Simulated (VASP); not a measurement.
# CaGaSnSb (P3m1) in VASP: single point with PBE

Aim: the single point of CaGaSnSb with PBE.

Everything below comes from runs of VASP 6.6.1. Logs are shortened: lines on timing, memory, paths and dates and some standing lists are left out, and cuts for length are marked.

**1. The cell of the first run**

The structure is trigonal, space group P3m1 (No. 156). Conventional cell: a = 4.752 Å, b = 4.752 Å, c = 6.498 Å, α = 90.00°, β = 90.00°, γ = 120.00°. Ga (site symmetry 3m) has 1 Sb at 2.62 Å and 3 Sn at 2.80 Å within 3.5 Å. Sb (site symmetry 3m) has 1 Ga at 2.62 Å and 3 Ca at 3.09 Å within 3.5 Å. Sn (site symmetry 3m) has 3 Ga at 2.80 Å and 3 Ca at 3.34 Å within 3.7 Å. Within 4.1 Å of Ca (site symmetry 3m) lie 3 Sb at 3.09 Å and 3 Sn at 3.34 Å and 3 Ga at 3.67 Å.

**2. Single point, PBE**

INCAR

```
PREC = Accurate
ENCUT = 500
EDIFF = 1E-6
ISMEAR = -1
SIGMA = 0.1
LREAL = False
LASPH = True
NELM = 120
ALGO = Normal
ISIF = 2
LWAVE = False
LCHARG = False
GGA = PE
NBANDS = 29
GGA_COMPAT = False
```

KPOINTS

```
Automatic mesh
0
Gamma
  8 8 6
```

POSCAR

```
CaGaSnSb
1.0
    2.3757565563      4.1149310620      0.0000000000
   -2.3757565563      4.1149310620      0.0000000000
    0.0000000000      0.0000000000      6.4984063728
Ga Sb Sn Ca
1 1 1 1
Direct
    0.6666666667      0.6666666667      0.4937707896
    0.6666666667      0.6666666667      0.8974300705
    0.3333333333      0.3333333333      0.4097994398
    0.0000000000      0.0000000000      0.1177997002
```

Potentials or basis: VASP PAW PBE potentials, release 64 (Ga_d, Sb, Sn_d, Ca_sv).

On the command line:

```console
$ cat potpaw_PBE.64/Ga_d/POTCAR potpaw_PBE.64/Sb/POTCAR potpaw_PBE.64/Sn_d/POTCAR potpaw_PBE.64/Ca_sv/POTCAR > POTCAR
$ mpirun -np 1 vasp_std > vasp.out
```

OUTCAR:

```text
PREC = Accurate
   ENCUT = 500
   EDIFF = 1E-6
   ISMEAR = -1
   LREAL = False
   LASPH = True
   NELM = 120
   ISIF = 2
   GGA = PE

 ion  position               nearest neighbor table
   1  0.667  0.667  0.494-   2 2.62   3 2.80   3 2.80   3 2.80
   2  0.667  0.667  0.897-   1 2.62   4 3.09   4 3.09   4 3.09
   3  0.333  0.333  0.410-   1 2.80   1 2.80   1 2.80   4 3.34   4 3.34   4 3.34
   4  0.000  0.000  0.118-   2 3.09   2 3.09   2 3.09   3 3.34   3 3.34   3 3.34

  LATTYP: Found a hexagonal cell.
 ALAT       =     4.7515131127
 C/A-ratio  =     1.3676498872

  Lattice vectors:

 A1 = (   2.3757565563,  -4.1149310620,   0.0000000000)
 A2 = (   2.3757565563,   4.1149310620,   0.0000000000)
 A3 = (   0.0000000000,   0.0000000000,   6.4984063728)

Analysis of symmetry for initial positions (statically):
=====================================================================
 Subroutine PRICEL returns:
 Original cell was already a primitive cell.

 Routine SETGRP: Setting up the symmetry group for a
 hexagonal supercell.

 Subroutine GETGRP returns: Found  6 space group operations
 (whereof  6 operations were pure point group operations)
 out of a pool of 24 trial point group operations.

The static configuration has the point symmetry C_3v.

Analysis of symmetry for dynamics (positions and initial velocities):
=====================================================================
 Subroutine PRICEL returns:
 Original cell was already a primitive cell.

 Routine SETGRP: Setting up the symmetry group for a
 hexagonal supercell.

 Subroutine GETGRP returns: Found  6 space group operations
 (whereof  6 operations were pure point group operations)
 out of a pool of 24 trial point group operations.

The dynamic configuration has the point symmetry C_3v.

 Subroutine INISYM returns: Found  6 space group operations
 (whereof  6 operations are pure point group operations),
 and found     1 'primitive' translations

----------------------------------------------------------------------------------------

                                     Primitive cell

  volume of cell :     127.0578

  direct lattice vectors                    reciprocal lattice vectors
     2.375756556  4.114931062  0.000000000     0.210459274  0.121508718  0.000000000
[... 86 lines left out ...]
   LSORBIT =      F    spin-orbit coupling
   LASPH  =      T    aspherical Exc in radial PAW
   ENCUT  =  500.0 eV  36.75 Ry    6.06 a.u.   8.66  8.66 11.85*2*pi/ulx,y,z
   NELM   =    120;   NELMIN=  2; NELMDL= -5     # of ELM steps
   EDIFF  = 0.1E-05   stopping-criterion for ELM
   LREAL  =      F    real-space projection
   EDIFFG = 0.1E-04   stopping-criterion for IOM
   NSW    =      0    number of steps for IOM
   IBRION =     -1    ionic relax: 0-MD 1-quasi-New 2-CG
   NFREE  =      0    steps in history (QN), initial steepest desc. (CG)
   ISIF   =      2    stress and relaxation
   ISYM   =      2    0-nonsym 1-usesym 2-fastsym
   POTIM  = 0.5000    time-step for ionic-motion
   TEBEG  =    0.0;   TEEND  =   0.0 temperature during run
   PSTRESS=    0.0 pullay stress
   NELECT =      42.0000    total number of electrons
   NUPDOWN=      -1.0000    fix difference up-down
   EMIN   =  10.00;   EMAX   =-10.00  energy-range for DOS
   EFERMI =   0.00;   METHOD = LEGACY
   ISMEAR =    -1;   SIGMA  =   0.10  broadening in eV -4-tet -1-fermi 0-gaus
   EFERMI_NEDOS =   21; number of points for ismear=-14 and -15
   IALGO  =     38    algorithm
   IMIX   =      4    mixing-type and parameters
     AMIX     =   0.40;   BMIX     =  1.00
     AMIX_MAG =   1.60;   BMIX_MAG =  1.00
  volume/ion in A,a.u.               =      31.76       214.36
  Fermi-wavevector in a.u.,A,eV,Ry     =   1.131942  2.139060 17.433043  1.281292
  Thomas-Fermi vector in A             =   2.268642
   LORBIT       =      0    0 simple, 1 ext, 2 COOP (PROOUT), +10 PAW based schemes
   GGA     = PE    functional components
   LHFCALC =     F    Hartree Fock is set to
   AEXX    =    0.0000 exact exchange contribution
   IVDW    =     0    specifies the selected vdW correction
   LEPSILON=     F    determine dielectric tensor
   LRPA    =     F    only Hartree local field effects (RPA)
 non-spin polarized calculation
  energy-cutoff  :      500.00
  volume of cell :      127.06
 maximum number of plane-waves:      3242
   NGX = 17   NGY = 17   NGZ = 23

 number of electron      42.0000003 magnetization

 Free energy of the ion-electron system (eV)
  ---------------------------------------------------
  ext. energy  EPLUGINS =         0.00000000
  ---------------------------------------------------
  free energy    TOTEN  =       -13.47120642 eV

  energy without entropy =      -13.38396214  energy(sigma->0) =      -13.42758428

 E-fermi :   3.9872     XC(G=0):  -8.8570

 val. band max:        3.9725420121   @ k =   0.3750   0.3750   0.1667
 cond. band min:       4.0068634006   @ k =   0.2500   0.2500   0.3333
 fundamental gap:      0.0343213885
 Fermi energy:         3.9871703046

 k-point     1 :       0.0000    0.0000    0.0000
  band No.  band energies     occupation
      1     -37.0139      2.00000
      2     -18.0838      2.00000
      3     -18.0347      2.00000
      4     -18.0347      2.00000
      5     -17.4780      2.00000
      6     -17.4497      2.00000
[... 757 lines left out ...]
     28       8.5085      0.00000
     29       9.1699      0.00000

 [... further k-points ...]

------------------------ aborting loop because EDIFF is reached ----------------------------------------

  FORCE on cell =-STRESS in cart. coord.  units (eV):
  Direction    XX          YY          ZZ          XY          YZ          ZX
  --------------------------------------------------------------------------------------
  -------------------------------------------------------------------------------------
  Total        0.0210426      0.0210426      0.0330713      0.0000000      0.0000000     -0.0000000
  in kB        0.2653436      0.2653436      0.4170240      0.0000000      0.0000000     -0.0000000
  external PRESSURE =       0.3159037 kB  Pullay stress =       0.0000000 kB

 VOLUME and BASIS-vectors are now :
 -----------------------------------------------------------------------------
  energy-cutoff  :      500.00
  volume of cell :      127.06
      direct lattice vectors                 reciprocal lattice vectors
     2.375756556  4.114931062  0.000000000     0.210459274  0.121508718  0.000000000
    -2.375756556  4.114931062  0.000000000    -0.210459274  0.121508718  0.000000000
     0.000000000  0.000000000  6.498406373     0.000000000  0.000000000  0.153883882

 POSITION                                       TOTAL-FORCE (eV/Angst)
 -----------------------------------------------------------------------------------
      0.00000      5.48657      3.20872        -0.000000     -0.000000     -0.006161
      0.00000      5.48657      5.83187         0.000000     -0.000000     -0.002760
      0.00000      2.74329      2.66304        -0.000000      0.000000     -0.001732
      0.00000      0.00000      0.76551         0.000000     -0.000000      0.010653
 -----------------------------------------------------------------------------------
    total drift:                               -0.000000     -0.000001     -0.000364

  FREE ENERGIE OF THE ION-ELECTRON SYSTEM (eV)
  ---------------------------------------------------
  free  energy   TOTEN  =       -13.4712064177 eV

  energy  without entropy=      -13.3839621437  energy(sigma->0) =      -13.42758428
```

stdout:

```text
POSCAR found type information on POSCAR GaSbSnCa
 POSCAR found :  4 types and       4 ions
 scaLAPACK will be used
 LDA part: xc-table for (Slater+PW92), standard interpolation
 POSCAR, INCAR and KPOINTS ok, starting setup
 FFT: planning ... GRIDC
 FFT: planning ... GRID_SOFT
 FFT: planning ... GRID
 WAVECAR not read
 entering main loop
```

Run time: 3.5 min. Hardware: 1 thread of Intel Xeon 8481C, shared host; peak memory 0.38 GiB.

What came out:

| Property | Result |
| --- | --- |
| Free energy | -13.4712 eV |
| Pressure | 0.0 GPa |
| Largest force | 0.011 eV/Å |
| Band gap on the k mesh | zero (bands 21 and 22 overlap by 1.18 eV) |

Forces on the atoms (eV/Å):
```
Ga   0.000  0.000 -0.006
Sb   0.000  0.000 -0.003
Sn   0.000  0.000 -0.002
Ca   0.000  0.000  0.011
```

Levels at points of the mesh, in eV from the Fermi level:
```
           k point  band 17  band 18  band 19  band 20  band 21  band 22  band 23  band 24  band 25  band 26
(0.00, 0.00, 0.00)    -4.07    -1.13    -1.13    -0.72     0.79     0.79     1.83     2.15     2.15     2.89
(0.50, 0.00, 0.00)    -5.37    -2.65    -1.87    -1.59    -0.59    -0.10     0.53     3.49     3.67     3.74
(0.00, 0.00, 0.50)    -2.50    -0.76    -0.57    -0.57    -0.25    -0.25     0.29     2.18     2.18     3.01
(0.50, 0.00, 0.50)    -5.93    -2.50    -1.78    -0.93    -0.26     0.63     0.92     1.93     3.54     3.62
```

Caveat: spin-orbit coupling is left out, which moves the levels of the heavy elements.

The gap in the log of VASP goes by the Fermi energy; the results here count the filled bands.